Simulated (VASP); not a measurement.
# Ga4AsN3 (P-43m) in VASP: relaxation of cell and atoms with PBE

Aim: the relaxation of cell and atoms of Ga4AsN3 with PBE.

Program: VASP 6.6.1. These are calculated values, not measurements. Logs are shortened: lines on timing, memory, paths and dates and some standing lists are left out, and cuts for length are marked.

## 1. The cell of the first run

The structure is cubic, space group P-43m (No. 215). Conventional cell: a = 4.861 Å, b = 4.861 Å, c = 4.861 Å, α = 90.00°, β = 90.00°, γ = 90.00°. Ga (site symmetry 3m) has 3 N at 2.05 Å and 1 As at 2.30 Å within 2.7 Å. As (site symmetry -43m) has 4 Ga at 2.30 Å within 3.0 Å. N (site symmetry -42m) has 4 Ga at 2.05 Å within 2.7 Å.

## 2. Relaxation of cell and atoms, PBE

Contents of INCAR:

```
SYSTEM = Ga4AsN3
  PREC = Accurate
  ENCUT = 600
  EDIFF = 1E-7
  ISMEAR = 0
  SIGMA = 0.1
  LREAL = .FALSE.
  LASPH = .TRUE.
  NELM = 120
  ALGO = Normal
  ISIF = 3
  LWAVE = .FALSE.
  LCHARG = .FALSE.
  GGA = PE
  IBRION = 2
  NSW = 100
  EDIFFG = -0.01
  GGA_COMPAT = .FALSE.
  NELMIN = 4
```

Contents of KPOINTS:

```
Automatic mesh
0
G
  8 8 8
  0 0 0
```

Contents of POSCAR:

```
Ga4AsN3
1.0
    4.8613643479      0.0000000000      0.0000000000
    0.0000000000      4.8613643479      0.0000000000
    0.0000000000      0.0000000000      4.8613643479
Ga As N
4 1 3
Direct
    0.2734039558      0.7265960442      0.2734039558
    0.2734039558      0.2734039558      0.7265960442
    0.7265960442      0.7265960442      0.7265960442
    0.7265960442      0.2734039558      0.2734039558
    0.0000000000      0.0000000000      0.0000000000
    0.0000000000      0.5000000000      0.5000000000
    0.5000000000      0.5000000000      0.0000000000
    0.5000000000      0.0000000000      0.5000000000
```

Potentials or basis: VASP PAW PBE potentials, release 64 (Ga_d, As, N).

Started as:

```sh
$ cat potpaw_PBE.64/Ga_d/POTCAR potpaw_PBE.64/As/POTCAR potpaw_PBE.64/N/POTCAR > POTCAR
$ mpirun -np 1 vasp_std > vasp.out
```

OUTCAR:

```text
SYSTEM = Ga4AsN3
   PREC = Accurate
   ENCUT = 600
   EDIFF = 1E-7
   ISMEAR = 0
   LREAL = .FALSE.
   LASPH = .TRUE.
   NELM = 120
   ISIF = 3
   GGA = PE
   IBRION = 2
   NSW = 100
   EDIFFG = -0.01
   NELMIN = 4

 ion  position               nearest neighbor table
   1  0.273  0.727  0.273-   6 2.05   7 2.05   8 2.05   5 2.30
   2  0.273  0.273  0.727-   6 2.05   7 2.05   8 2.05   5 2.30
   3  0.727  0.727  0.727-   6 2.05   7 2.05   8 2.05   5 2.30
   4  0.727  0.273  0.273-   6 2.05   7 2.05   8 2.05   5 2.30
   5  0.000  0.000  0.000-   1 2.30   2 2.30   3 2.30   4 2.30
   6  0.000  0.500  0.500-   1 2.05   2 2.05   3 2.05   4 2.05
   7  0.500  0.500  0.000-   1 2.05   2 2.05   3 2.05   4 2.05
   8  0.500  0.000  0.500-   1 2.05   2 2.05   3 2.05   4 2.05

  LATTYP: Found a simple cubic cell.
 ALAT       =     4.8613643479

  Lattice vectors:

 A1 = (   4.8613643479,   0.0000000000,   0.0000000000)
 A2 = (   0.0000000000,   4.8613643479,   0.0000000000)
 A3 = (   0.0000000000,   0.0000000000,   4.8613643479)

Analysis of symmetry for initial positions (statically):
=====================================================================
 Subroutine PRICEL returns:
 Original cell was already a primitive cell.

 Routine SETGRP: Setting up the symmetry group for a
 simple cubic supercell.

 Subroutine GETGRP returns: Found 24 space group operations
 (whereof 24 operations were pure point group operations)
 out of a pool of 48 trial point group operations.

The static configuration has the point symmetry T_d .

Analysis of symmetry for dynamics (positions and initial velocities):
=====================================================================
 Subroutine PRICEL returns:
 Original cell was already a primitive cell.

 Routine SETGRP: Setting up the symmetry group for a
 simple cubic supercell.

 Subroutine GETGRP returns: Found 24 space group operations
 (whereof 24 operations were pure point group operations)
 out of a pool of 48 trial point group operations.

The dynamic configuration has the point symmetry T_d .

 Subroutine INISYM returns: Found 24 space group operations
 (whereof 24 operations are pure point group operations),
 and found     1 'primitive' translations

----------------------------------------------------------------------------------------

                                     Primitive cell

  volume of cell :     114.8880

  direct lattice vectors                    reciprocal lattice vectors
     4.861364348  0.000000000  0.000000000     0.205703570  0.000000000  0.000000000
     0.000000000  4.861364348  0.000000000     0.000000000  0.205703570  0.000000000
     0.000000000  0.000000000  4.861364348     0.000000000  0.000000000  0.205703570

  length of vectors
     4.861364348  4.861364348  4.861364348     0.205703570  0.205703570  0.205703570

  position of ions in fractional coordinates (direct lattice)
     0.273403956  0.726596044  0.273403956
     0.273403956  0.273403956  0.726596044
     0.726596044  0.726596044  0.726596044
     0.726596044  0.273403956  0.273403956
     0.000000000  0.000000000  0.000000000
     0.000000000  0.500000000  0.500000000
     0.500000000  0.500000000  0.000000000
     0.500000000  0.000000000  0.500000000

  ion indices of the primitive-cell ions
   primitive index   ion index
                 1           1
                 2           2
                 3           3
                 4           4
                 5           5
                 6           6
                 7           7
                 8           8

----------------------------------------------------------------------------------------

 KPOINTS: Automatic mesh

Automatic generation of k-mesh.
 Grid dimensions read from file:
 generate k-points for:    8    8    8

 Generating k-lattice:

  Cartesian coordinates                     Fractional coordinates (reciprocal lattice)
     0.025712946  0.000000000  0.000000000     0.125000000  0.000000000  0.000000000
     0.000000000  0.025712946  0.000000000     0.000000000  0.125000000  0.000000000
     0.000000000  0.000000000  0.025712946     0.000000000  0.000000000  0.125000000

  Length of vectors
     0.025712946  0.025712946  0.025712946

  Shift w.r.t. Gamma in fractional coordinates (k-lattice)
     0.000000000  0.000000000  0.000000000

 Subroutine IBZKPT returns following result:
 ===========================================

 Found     35 irreducible k-points:

 Following reciprocal coordinates:
            Coordinates               Weight
  0.000000  0.000000  0.000000      1.000000
  0.125000  0.000000  0.000000      6.000000
  0.250000  0.000000  0.000000      6.000000
  0.375000  0.000000  0.000000      6.000000
  0.500000  0.000000  0.000000      3.000000
  0.125000  0.125000  0.000000     12.000000
[... 16 lines left out ...]
  0.375000  0.375000  0.125000     24.000000
  0.500000  0.375000  0.125000     24.000000
 [... further k-points ...]
   k-points           NKPTS =     35   k-points in BZ     NKDIM =     35   number of bands    NBANDS=     43
   number of dos      NEDOS =    301   number of ions     NIONS =      8
   total plane-waves  NPLWV =  64000
   dimension x,y,z NGX =    40 NGY =   40 NGZ =   40
   dimension x,y,z NGXF=    80 NGYF=   80 NGZF=   80
   ions per type =               4   1   3
   NGX,Y,Z   is equivalent  to a cutoff of  13.68, 13.68, 13.68 a.u.
   NGXF,Y,Z  is equivalent  to a cutoff of  27.36, 27.36, 27.36 a.u.
 SYSTEM =  Ga4AsN3
   PREC   = accura    normal or accurate (medium, high low for compatibility)
   ISTART =      0    job   : 0-new  1-cont  2-samecut
   ICHARG =      2    charge: 1-file 2-atom 10-const
   ISPIN  =      1    spin polarized calculation?
   LNONCOLLINEAR =      F non collinear calculations
   LSORBIT =      F    spin-orbit coupling
   LASPH  =      T    aspherical Exc in radial PAW
   ENCUT  =  600.0 eV  44.10 Ry    6.64 a.u.   9.71  9.71  9.71*2*pi/ulx,y,z
   NELM   =    120;   NELMIN=  4; NELMDL= -5     # of ELM steps
   EDIFF  = 0.1E-06   stopping-criterion for ELM
   LREAL  =      F    real-space projection
   EDIFFG = -.1E-01   stopping-criterion for IOM
   NSW    =    100    number of steps for IOM
   IBRION =      2    ionic relax: 0-MD 1-quasi-New 2-CG
   NFREE  =      1    steps in history (QN), initial steepest desc. (CG)
   ISIF   =      3    stress and relaxation
   ISYM   =      2    0-nonsym 1-usesym 2-fastsym
   POTIM  = 0.5000    time-step for ionic-motion
   TEBEG  =    0.0;   TEEND  =   0.0 temperature during run
   PSTRESS=    0.0 pullay stress
   NELECT =      72.0000    total number of electrons
   NUPDOWN=      -1.0000    fix difference up-down
   EMIN   =  10.00;   EMAX   =-10.00  energy-range for DOS
   EFERMI =   0.00;   METHOD = LEGACY
   ISMEAR =     0;   SIGMA  =   0.10  broadening in eV -4-tet -1-fermi 0-gaus
   EFERMI_NEDOS =   21; number of points for ismear=-14 and -15
   IALGO  =     38    algorithm
   IMIX   =      4    mixing-type and parameters
     AMIX     =   0.40;   BMIX     =  1.00
     AMIX_MAG =   1.60;   BMIX_MAG =  1.00
  volume/ion in A,a.u.               =      14.36        96.91
  Fermi-wavevector in a.u.,A,eV,Ry     =   1.400966  2.647441 26.704220  1.962705
  Thomas-Fermi vector in A             =   2.523874
   LORBIT       =      0    0 simple, 1 ext, 2 COOP (PROOUT), +10 PAW based schemes
   GGA     = PE    functional components
   LHFCALC =     F    Hartree Fock is set to
   AEXX    =    0.0000 exact exchange contribution
   IVDW    =     0    specifies the selected vdW correction
   LEPSILON=     F    determine dielectric tensor
   LRPA    =     F    only Hartree local field effects (RPA)
 conjugate gradient relaxation of ions
 non-spin polarized calculation
 Gauss-broadening in eV      SIGMA  =   0.10
  energy-cutoff  :      600.00
  volume of cell :      114.89
 maximum number of plane-waves:      3887
 NGX is ok and might be reduce to    40

--------------------------------------- Ionic step        1  -------------------------------------------

 number of electron      71.9999991 magnetization

 Free energy of the ion-electron system (eV)
  ---------------------------------------------------
  ext. energy  EPLUGINS =         0.00000000
  ---------------------------------------------------
  free energy    TOTEN  =       -42.45639195 eV

  energy without entropy =      -42.45477698  energy(sigma->0) =      -42.45558446

------------------------ aborting loop because EDIFF is reached ----------------------------------------

  FORCE on cell =-STRESS in cart. coord.  units (eV):
  Direction    XX          YY          ZZ          XY          YZ          ZX
  --------------------------------------------------------------------------------------
  -------------------------------------------------------------------------------------
  Total       -0.0345450     -0.0345450     -0.0345450      0.0000000      0.0000000     -0.0000000
  in kB       -0.4817494     -0.4817494     -0.4817494      0.0000000      0.0000000     -0.0000000
  external PRESSURE =      -0.4817494 kB  Pullay stress =       0.0000000 kB
[... 69 lines left out ...]
  energy  without entropy=      -42.4557658211  energy(sigma->0) =      -42.45640532

--------------------------------------- Ionic step        3  -------------------------------------------

 number of electron      71.9999994 magnetization

 Free energy of the ion-electron system (eV)
  ---------------------------------------------------
  ext. energy  EPLUGINS =         0.00000000
  ---------------------------------------------------
  free energy    TOTEN  =       -42.45709043 eV

  energy without entropy =      -42.45574609  energy(sigma->0) =      -42.45641826

 E-fermi :   4.8826     XC(G=0): -10.8784

 val. band max:        4.8527979177   @ k =   0.0000   0.0000   0.0000
 cond. band min:       4.9481376567   @ k =   0.1250   0.0000   0.0000
 fundamental gap:      0.0953397390
 Fermi energy:         4.8825596330

 k-point     1 :       0.0000    0.0000    0.0000
  band No.  band energies     occupation
      1     -10.6379      2.00000
      2     -10.3194      2.00000
      3     -10.3194      2.00000
      4      -9.6040      2.00000
      5      -9.4525      2.00000
      6      -9.4525      2.00000
[... 1093 lines left out ...]
     42      10.7377      0.00000
     43      11.2662      0.00000

 [... further k-points ...]

------------------------ aborting loop because EDIFF is reached ----------------------------------------

  FORCE on cell =-STRESS in cart. coord.  units (eV):
  Direction    XX          YY          ZZ          XY          YZ          ZX
  --------------------------------------------------------------------------------------
  -------------------------------------------------------------------------------------
  Total        0.0506270      0.0506270      0.0506270      0.0000000     -0.0000000      0.0000000
  in kB        0.7063728      0.7063728      0.7063728      0.0000000     -0.0000000      0.0000000
  external PRESSURE =       0.7063728 kB  Pullay stress =       0.0000000 kB
[... 23 lines left out ...]
  FREE ENERGIE OF THE ION-ELECTRON SYSTEM (eV)
  ---------------------------------------------------
  free  energy   TOTEN  =       -42.4570904252 eV

  energy  without entropy=      -42.4557460882  energy(sigma->0) =      -42.45641826

 reached required accuracy - stopping structural energy minimisation
```

Wall time 5.3 min (1 thread of Oxide Virtual Turin-like, shared host); peak memory 0.33 GiB.

What came out:

```
Free energy                           : -42.4571 eV
Relaxed volume                        : 14.35 Å³/atom
Relaxed cell                          : a = 4.861 Å, b = 4.861 Å, c = 4.861 Å, α = 90.00°, β = 90.00°, γ = 90.00°
Space group after relaxing (to 0.1 Å) : P-43m (No. 215)
Energy gained by relaxing             : 0.1 meV/atom
Ionic steps                           : 3
Pressure after relaxing               : 0.1 GPa
Band gap on the k mesh                : zero (filled and empty bands touch)
```

Step by step:
```csv
step,energy change (eV),largest force (eV/Å),pressure (GPa),volume (Å³)
1,0.0000,0.0944,-0.05,114.89
2,-0.0007,0.0228,0.11,114.82
3,-0.0007,0.0013,0.07,114.83
```

Final structure:
```
Ga As N
1.0
     4.86056    0.00000    0.00000
     0.00000    4.86056    0.00000
     0.00000    0.00000    4.86056
Ga As N
4 1 3
Direct
  0.27297 0.72703 0.27297
  0.27297 0.27297 0.72703
  0.72703 0.72703 0.72703
  0.72703 0.27297 0.27297
  0.00000 0.00000 0.00000
  0.00000 0.50000 0.50000
  0.50000 0.50000 0.00000
  0.50000 0.00000 0.50000
```

Levels at points of the mesh, in eV from the Fermi level:
```
           k point  band 33  band 34  band 35  band 36  band 37  band 38  band 39  band 40
(0.00, 0.00, 0.00)    -2.95    -0.89    -0.03    -0.03    -0.03     2.57     2.57     3.37
(0.50, 0.00, 0.00)    -2.34    -2.34    -1.01    -1.01     1.84     3.92     4.78     4.82
(0.50, 0.50, 0.00)    -2.39    -1.62    -0.69    -0.69     3.44     4.03     4.03     4.61
(0.50, 0.50, 0.50)    -1.59    -0.25    -0.25    -0.25     1.92     1.92     1.92     5.08
```

Caveat: semilocal functionals underestimate gaps, and a narrow one can read as zero.

The gap in the log of VASP goes by the Fermi energy; the results here count the filled bands.